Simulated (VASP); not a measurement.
# Mo (P6_3/mmc) in VASP: notebook, part 3 of 3

VASP 6.6.1.

## (6) Relaxation of cell and atoms, r2SCAN

POSCAR

```
Mo
1.0
    2.8170132392      0.0000000000      0.0000000000
   -1.4085066196      2.4396050279      0.0000000000
    0.0000000000      0.0000000000      4.5987271482
Mo
2
Direct
    0.3333333333      0.6666666667      0.2500000000
    0.6666666667      0.3333333333      0.7500000000
```

INCAR.step1

```
ALGO     = Normal         # electronic algorithm
EDIFF    = 1E-5           # SCF threshold, eV
EDIFFG   = -0.005         # ionic threshold
ENCUT    = 550            # plane-wave cutoff, eV
GGA      = PE             # functional
GGA_COMPAT= F            
IBRION   = 2              # ionic algorithm
ISIF     = 3              # what is computed and relaxed
ISMEAR   = 0              # smearing method
LASPH    = T              # aspherical terms in the spheres
LCHARG   = F              # write CHGCAR
LREAL    = F              # projectors in reciprocal space
LWAVE    = T              # write WAVECAR
NELM     = 120            # most SCF steps
NELMIN   = 4            
NSW      = 100            # ionic steps
PREC     = Accurate       # precision mode
SIGMA    = 0.1            # smearing width, eV
```

INCAR.step2

```
ALGO     = Normal         # electronic algorithm
EDIFF    = 1E-7           # SCF threshold, eV
EDIFFG   = -0.04          # ionic threshold
ENCUT    = 550            # plane-wave cutoff, eV
GGA_COMPAT= F            
IBRION   = 2              # ionic algorithm
ISIF     = 3              # what is computed and relaxed
ISMEAR   = 0              # smearing method
ISTART   = 1            
LASPH    = T              # aspherical terms in the spheres
LCHARG   = F              # write CHGCAR
LMIXTAU  = T            
LREAL    = F              # projectors in reciprocal space
LWAVE    = F              # write WAVECAR
METAGGA  = R2SCAN         # meta-GGA
NELM     = 120            # most SCF steps
NELMIN   = 4            
NSW      = 90             # ionic steps
PREC     = Accurate       # precision mode
SIGMA    = 0.1            # smearing width, eV
```

KPOINTS

```
k-points
0
Gamma
  9 9 4
```

Potentials or basis: VASP PAW PBE potentials, release 64 (Mo_sv).

On the command line:

```sh
$ cat potpaw_PBE.64/Mo_sv/POTCAR > POTCAR
$ cp INCAR.step1 INCAR
$ mpirun -np 1 vasp_std > vasp.out
$ cp INCAR.step2 INCAR
$ mpirun -np 1 vasp_std > vasp.out
```

OUTCAR:

```text
EDIFF = 1E-7
   EDIFFG = -0.04
   ENCUT = 550
   IBRION = 2
   ISIF = 3
   ISMEAR = 0
   ISTART = 1
   LASPH = T
   LREAL = F
   METAGGA = R2SCAN
   NELM = 120
   NELMIN = 4
   NSW = 90
   PREC = Accurate

 ion  position               nearest neighbor table
   1  0.333  0.667  0.250-   2 2.82   2 2.82   2 2.82   2 2.82   2 2.82   2 2.82
   2  0.667  0.333  0.750-   1 2.82   1 2.82   1 2.82   1 2.82   1 2.82   1 2.82

  LATTYP: Found a hexagonal cell.
 ALAT       =     2.8170132392
 C/A-ratio  =     1.6324833282

  Lattice vectors:

 A1 = (   2.8170132392,   0.0000000000,   0.0000000000)
 A2 = (  -1.4085066196,   2.4396050279,   0.0000000000)
 A3 = (   0.0000000000,   0.0000000000,   4.5987271482)

Analysis of symmetry for initial positions (statically):
=====================================================================
 Subroutine PRICEL returns:
 Original cell was already a primitive cell.

 Routine SETGRP: Setting up the symmetry group for a
 hexagonal supercell.

 Subroutine GETGRP returns: Found 24 space group operations
 (whereof 12 operations were pure point group operations)
 out of a pool of 24 trial point group operations.

The static configuration has the point symmetry D_3d.
 The point group associated with its full space group is D_6h.

Analysis of symmetry for dynamics (positions and initial velocities):
=====================================================================
 Subroutine PRICEL returns:
 Original cell was already a primitive cell.

 Routine SETGRP: Setting up the symmetry group for a
 hexagonal supercell.

 Subroutine GETGRP returns: Found 24 space group operations
 (whereof 12 operations were pure point group operations)
 out of a pool of 24 trial point group operations.

The dynamic configuration has the point symmetry D_3d.
 The point group associated with its full space group is D_6h.

 Subroutine INISYM returns: Found 24 space group operations
 (whereof 12 operations are pure point group operations),
 and found     1 'primitive' translations

----------------------------------------------------------------------------------------

                                     Primitive cell

  volume of cell :      31.6043

  direct lattice vectors                    reciprocal lattice vectors
     2.817013239  0.000000000  0.000000000     0.354985907  0.204951209  0.000000000
    -1.408506620  2.439605028  0.000000000     0.000000000  0.409902418  0.000000000
     0.000000000  0.000000000  4.598727148     0.000000000  0.000000000  0.217451475

  length of vectors
     2.817013239  2.817013239  4.598727148     0.409902418  0.409902418  0.217451475

  position of ions in fractional coordinates (direct lattice)
     0.333333333  0.666666667  0.250000000
     0.666666667  0.333333333  0.750000000

  ion indices of the primitive-cell ions
   primitive index   ion index
                 1           1
                 2           2

----------------------------------------------------------------------------------------

 KPOINTS: k-points

[... 47 lines left out ...]
  0.333333  0.333333  0.250000      4.000000
 [... further k-points ...]
   k-points           NKPTS =     36   k-points in BZ     NKDIM =     36   number of bands    NBANDS=     18
   number of dos      NEDOS =    301   number of ions     NIONS =      2
   total plane-waves  NPLWV =  20736
   dimension x,y,z NGX =    24 NGY =   24 NGZ =   36
   dimension x,y,z NGXF=    48 NGYF=   48 NGZF=   72
   ions per type =               2
   NGX,Y,Z   is equivalent  to a cutoff of  14.16, 14.16, 13.01 a.u.
   NGXF,Y,Z  is equivalent  to a cutoff of  28.33, 28.33, 26.03 a.u.
 SYSTEM =  unknown system
   PREC   = accura    normal or accurate (medium, high low for compatibility)
   ISTART =      1    job   : 0-new  1-cont  2-samecut
   ICHARG =      0    charge: 1-file 2-atom 10-const
   ISPIN  =      1    spin polarized calculation?
   LNONCOLLINEAR =      F non collinear calculations
   LSORBIT =      F    spin-orbit coupling
   LASPH  =      T    aspherical Exc in radial PAW
   ENCUT  =  550.0 eV  40.42 Ry    6.36 a.u.   5.39  5.39  8.79*2*pi/ulx,y,z
   NELM   =    120;   NELMIN=  4; NELMDL=  0     # of ELM steps
   EDIFF  = 0.1E-06   stopping-criterion for ELM
   LREAL  =      F    real-space projection
   EDIFFG = -.4E-01   stopping-criterion for IOM
   NSW    =     90    number of steps for IOM
   IBRION =      2    ionic relax: 0-MD 1-quasi-New 2-CG
   NFREE  =      1    steps in history (QN), initial steepest desc. (CG)
   ISIF   =      3    stress and relaxation
   ISYM   =      2    0-nonsym 1-usesym 2-fastsym
   POTIM  = 0.5000    time-step for ionic-motion
   TEBEG  =    0.0;   TEEND  =   0.0 temperature during run
   PSTRESS=    0.0 pullay stress
   NELECT =      28.0000    total number of electrons
   NUPDOWN=      -1.0000    fix difference up-down
   EMIN   =  10.00;   EMAX   =-10.00  energy-range for DOS
   EFERMI =   0.00;   METHOD = LEGACY
   ISMEAR =     0;   SIGMA  =   0.10  broadening in eV -4-tet -1-fermi 0-gaus
   EFERMI_NEDOS =   21; number of points for ismear=-14 and -15
   IALGO  =     38    algorithm
   IMIX   =      4    mixing-type and parameters
     AMIX     =   0.40;   BMIX     =  1.00
     AMIX_MAG =   1.60;   BMIX_MAG =  1.00
  volume/ion in A,a.u.               =      15.80       106.64
  Fermi-wavevector in a.u.,A,eV,Ry     =   1.572336  2.971285 33.636895  2.472242
  Thomas-Fermi vector in A             =   2.673786
   LORBIT       =      0    0 simple, 1 ext, 2 COOP (PROOUT), +10 PAW based schemes
   METAGGA = R2SCAN    functional components
   LHFCALC =     F    Hartree Fock is set to
   AEXX    =    0.0000 exact exchange contribution
   IVDW    =     0    specifies the selected vdW correction
   LEPSILON=     F    determine dielectric tensor
   LRPA    =     F    only Hartree local field effects (RPA)
 conjugate gradient relaxation of ions
 non-spin polarized calculation
 Gauss-broadening in eV      SIGMA  =   0.10
  energy-cutoff  :      550.00
  volume of cell :       31.60
 maximum number of plane-waves:       966
 NGX is ok and might be reduce to    24

--------------------------------------- Ionic step        1  -------------------------------------------

 number of electron      28.0000003 magnetization

 Free energy of the ion-electron system (eV)
  ---------------------------------------------------
  ext. energy  EPLUGINS =         0.00000000
  ---------------------------------------------------
  free energy    TOTEN  =       -51.04969034 eV

  energy without entropy =      -51.02949873  energy(sigma->0) =      -51.03959453

------------------------ aborting loop because EDIFF is reached ----------------------------------------

  FORCE on cell =-STRESS in cart. coord.  units (eV):
  Direction    XX          YY          ZZ          XY          YZ          ZX
  --------------------------------------------------------------------------------------
  -------------------------------------------------------------------------------------
  Total       -0.4060174     -0.4060174      1.4211473      0.0000000      0.0000000     -0.0000000
  in kB      -20.5830228    -20.5830228     72.0449636      0.0000000      0.0000000     -0.0000000
  external PRESSURE =      10.2929727 kB  Pullay stress =       0.0000000 kB
[... 239 lines left out ...]
--------------------------------------- Ionic step        8  -------------------------------------------

 number of electron      27.9999994 magnetization

 Free energy of the ion-electron system (eV)
  ---------------------------------------------------
  ext. energy  EPLUGINS =         0.00000000
  ---------------------------------------------------
  free energy    TOTEN  =       -51.18410775 eV

  energy without entropy =      -51.17372664  energy(sigma->0) =      -51.17891719

 E-fermi :  12.0159     XC(G=0): -14.4607

 val. band max:       12.0113879973   @ k =   0.1111  -0.0000   0.2500
 cond. band min:      12.0435966625   @ k =   0.2222   0.0000   0.0000
 fundamental gap:      0.0322086652
 Fermi energy:        12.0158920519

 k-point     1 :       0.0000    0.0000    0.0000
  band No.  band energies     occupation
      1     -50.8824      2.00000
      2     -50.7118      2.00000
      3     -24.7492      2.00000
      4     -23.6259      2.00000
      5     -23.4069      2.00000
      6     -23.4069      2.00000
[... 481 lines left out ...]
      5     -24.4356      2.00000
      6     -24.2481      2.00000
[... 10 lines left out ...]
     17      15.0442      0.00000
     18      15.0442      0.00000

 [... further k-points ...]

------------------------ aborting loop because EDIFF is reached ----------------------------------------

  FORCE on cell =-STRESS in cart. coord.  units (eV):
  Direction    XX          YY          ZZ          XY          YZ          ZX
  --------------------------------------------------------------------------------------
  -------------------------------------------------------------------------------------
  Total       -0.0135690     -0.0135690     -0.0017649     -0.0000000      0.0000000      0.0000000
  in kB       -0.6801991     -0.6801991     -0.0884706     -0.0000000      0.0000000      0.0000000
  external PRESSURE =      -0.4829562 kB  Pullay stress =       0.0000000 kB
[... 17 lines left out ...]
  FREE ENERGIE OF THE ION-ELECTRON SYSTEM (eV)
  ---------------------------------------------------
  free  energy   TOTEN  =       -51.1841077476 eV

  energy  without entropy=      -51.1737266367  energy(sigma->0) =      -51.17891719

 reached required accuracy - stopping structural energy minimisation
```

Wall time 5.9 min (1 thread of Intel Xeon 6975P-C (Granite Rapids), shared host); peak memory 0.18 GiB.

Results:

* Free energy: -51.1841 eV
* Relaxed volume: 15.98 Å³/atom
* Relaxed cell: a = 2.740 Å, b = 2.740 Å, c = 4.916 Å, α = 90.00°, β = 90.00°, γ = 120.00°
* Space group after relaxing (to 0.1 Å): P6_3/mmc (No. 194)
* Energy gained by relaxing: 67.2 meV/atom
* Ionic steps: 8
* Pressure after relaxing: 0.0 GPa
* Band gap on the k mesh: zero (bands 14 and 15 overlap by 2.06 eV)

The path:
```tsv
step	energy change (eV)	largest force (eV/Å)	pressure (GPa)	volume (Å³)
1	0.0000	0.0000	1.03	31.60
2	-0.0819	0.0000	-1.70	32.05
3	-0.0080	0.0000	-5.81	33.18
4	-0.1266	0.0000	-4.18	32.50
5	-0.1081	0.0000	4.51	31.52
6	-0.1327	0.0000	-1.46	32.17
7	-0.1343	0.0000	0.37	31.90
8	-0.1344	0.0000	-0.05	31.96
```

Final structure:
```
CELL_PARAMETERS angstrom
2.73983 0.00000 0.00000
-1.36992 2.37277 0.00000
0.00000 0.00000 4.91634
ATOMIC_POSITIONS crystal
Mo 0.33333 0.66667 0.25000
Mo 0.66667 0.33333 0.75000
```

Caveat: the PAW data sets were made with another functional, which shifts forces and pressure a little.

## (7) Relaxation of cell and atoms, r2SCAN

This run uses another cell than the first one, of 15.92 Å³/atom.

POSCAR

```
Mo
1.0
    2.7360660955      0.0000000000      0.0000000000
   -1.3680330477      2.3695027451      0.0000000000
    0.0000000000      0.0000000000      4.9098741954
Mo
2
Direct
    0.3333333333      0.6666666667      0.2500000000
    0.6666666667      0.3333333333      0.7500000000
```

INCAR.step1

```
SYSTEM = Mo
PREC     = Accurate       ! precision mode
ENCUT    = 550            ! plane-wave cutoff, eV
ISMEAR   = 0              ! smearing method
SIGMA    = 0.1            ! smearing width, eV
LREAL    = .False.        ! projectors in reciprocal space
LASPH    = .True.         ! aspherical terms in the spheres
NELM     = 120            ! most SCF steps
GGA      = PE             ! functional
ALGO     = Normal         ! electronic algorithm
EDIFF    = 1E-5           ! SCF threshold, eV
LWAVE    = .True.         ! write WAVECAR
LCHARG   = .False.        ! write CHGCAR
GGA_COMPAT= .False.      
IBRION   = 2              ! ionic algorithm
ISIF     = 3              ! what is computed and relaxed
EDIFFG   = -0.005         ! ionic threshold
NELMIN   = 4            
NSW      = 100            ! ionic steps
KPAR     = 4
```

INCAR.step2

```
SYSTEM = Mo
PREC     = Accurate       ! precision mode
ENCUT    = 550            ! plane-wave cutoff, eV
EDIFF    = 1E-7           ! SCF threshold, eV
ISMEAR   = 0              ! smearing method
SIGMA    = 0.1            ! smearing width, eV
LREAL    = .False.        ! projectors in reciprocal space
LASPH    = .True.         ! aspherical terms in the spheres
NELM     = 120            ! most SCF steps
ALGO     = Normal         ! electronic algorithm
ISIF     = 3              ! what is computed and relaxed
LWAVE    = .False.        ! write WAVECAR
LCHARG   = .False.        ! write CHGCAR
METAGGA  = R2SCAN         ! meta-GGA
LMIXTAU  = .True.       
IBRION   = 2              ! ionic algorithm
NSW      = 100            ! ionic steps
EDIFFG   = -0.01          ! ionic threshold
ISTART   = 1            
GGA_COMPAT= .False.      
NELMIN   = 4            
KPAR     = 4
```

KPOINTS

```
Automatic mesh
0
Gamma
  24 24 12
  0 0 0
```

On the command line:

```sh
$ cat potpaw_PBE.64/Mo_sv/POTCAR > POTCAR
$ cp INCAR.step1 INCAR
$ mpirun -np 4 vasp_std > vasp.out
$ cp INCAR.step2 INCAR
$ mpirun -np 4 vasp_std > vasp.out
```

It took 8.1 min on 4 MPI ranks of Intel Xeon 6975P-C (Granite Rapids), shared host; peak memory 0.33 GiB.

Results (log left out):

```yaml
Free_energy: -51.1697 eV
Relaxed_volume: 16.04 Å³/atom
Relaxed_cell: a = 2.740 Å, b = 2.740 Å, c = 4.934 Å, α = 90.00°, β = 90.00°, γ = 120.00°
Space_group_after_relaxing_to_0.1_Å: P6_3/mmc (No. 194)
Energy_gained_by_relaxing: 0.7 meV/atom
Ionic_steps: 4
Pressure_after_relaxing: 0.0 GPa
Band_gap_on_the_k_mesh: zero (bands 14 and 15 overlap by 2.05 eV)
```

Stress tensor (GPa, compression positive):
```
 0.04  0.00  0.00
 0.00  0.04  0.00
 0.00  0.00 -0.06
```

The path:
```
step  energy change (eV)  largest force (eV/Å)  pressure (GPa)  volume (Å³)
   1              0.0000                0.0000            1.78        31.83
   2              0.0067                0.0000           -4.35        32.65
   3             -0.0013                0.0000           -0.05        32.07
   4             -0.0014                0.0000            0.00        32.07
```

Final structure:
```
CELL_PARAMETERS angstrom
2.73966 0.00000 0.00000
-1.36983 2.37261 0.00000
0.00000 0.00000 4.93440
ATOMIC_POSITIONS crystal
Mo 0.33333 0.66667 0.25000
Mo 0.66667 0.33333 0.75000
```

Levels at points of the mesh, in eV from the Fermi level:
| k point | band 10 | band 11 | band 12 | band 13 | band 14 | band 15 | band 16 | band 17 | band 18 |
| --- | --- | --- | --- | --- | --- | --- | --- | --- | --- |
| (0.00, 0.00, 0.00) | -5.08 | -2.02 | -0.68 | -0.68 | -0.19 | -0.19 | 0.32 | 1.70 | 1.70 |
| (0.50, 0.00, 0.00) | -4.42 | -4.40 | -1.32 | -0.46 | -0.30 | -0.24 | 3.83 | 4.73 | 4.96 |
| (0.00, 0.00, 0.50) | -5.55 | -2.19 | -2.19 | -0.63 | -0.63 | -0.63 | -0.63 | 2.93 | 2.93 |
| (0.50, 0.00, 0.50) | -5.00 | -3.56 | -3.56 | 1.41 | 1.41 | 1.77 | 1.77 | 4.75 | 4.75 |

Caveat: the PAW data sets were made with another functional, which shifts forces and pressure a little.

## (8) Summary

| task | cell | k mesh | gap on the mesh (eV) | pressure (GPa) | relaxed volume (Å³/atom) |
| --- | --- | --- | --- | --- | --- |
| single point | a = 2.817, b = 2.817, c = 4.599 Å, angles 90.0, 90.0, 120.0°, 2 atoms | 6 × 6 × 4 | none | 0.9 | - |
| single point | a = 2.736, b = 2.736, c = 4.910 Å, angles 90.0, 90.0, 120.0°, 2 atoms | 9 × 9 × 4 | none | 1.0 | - |
| single point | a = 2.911, b = 2.911, c = 4.725 Å, angles 90.0, 90.0, 120.0°, 2 atoms | 9 × 9 × 4 | none | -18.3 | - |
| relaxation of cell and atoms | relaxed from a = 2.911, b = 2.911, c = 4.725 Å, angles 90.0, 90.0, 120.0°, 2 atoms | 6 × 6 × 4 | none | -0.4 | 15.88 |
| relaxation of cell and atoms | relaxed from a = 2.817, b = 2.817, c = 4.599 Å, angles 90.0, 90.0, 120.0°, 2 atoms | 9 × 9 × 4 | none | 0.0 | 15.98 |
| relaxation of cell and atoms | relaxed from a = 2.736, b = 2.736, c = 4.910 Å, angles 90.0, 90.0, 120.0°, 2 atoms | 24 × 24 × 12 | none | 0.0 | 16.04 |

Alike in all rows: level r2SCAN; potentials or basis VASP PAW PBE potentials, release 64 (Mo_sv); no spin polarisation; cutoff (eV) 550; smearing gaussian 0.1 eV.

Caveats: some runs use coarse meshes; the PAW data sets were made with another functional, which shifts forces and pressure a little; the stress differs along the axes, from -22 to -12 GPa (at least some runs).

Absolute energies hang on the potentials; compare differences alone.

The gap in the log of VASP goes by the Fermi energy; the results here count the filled bands.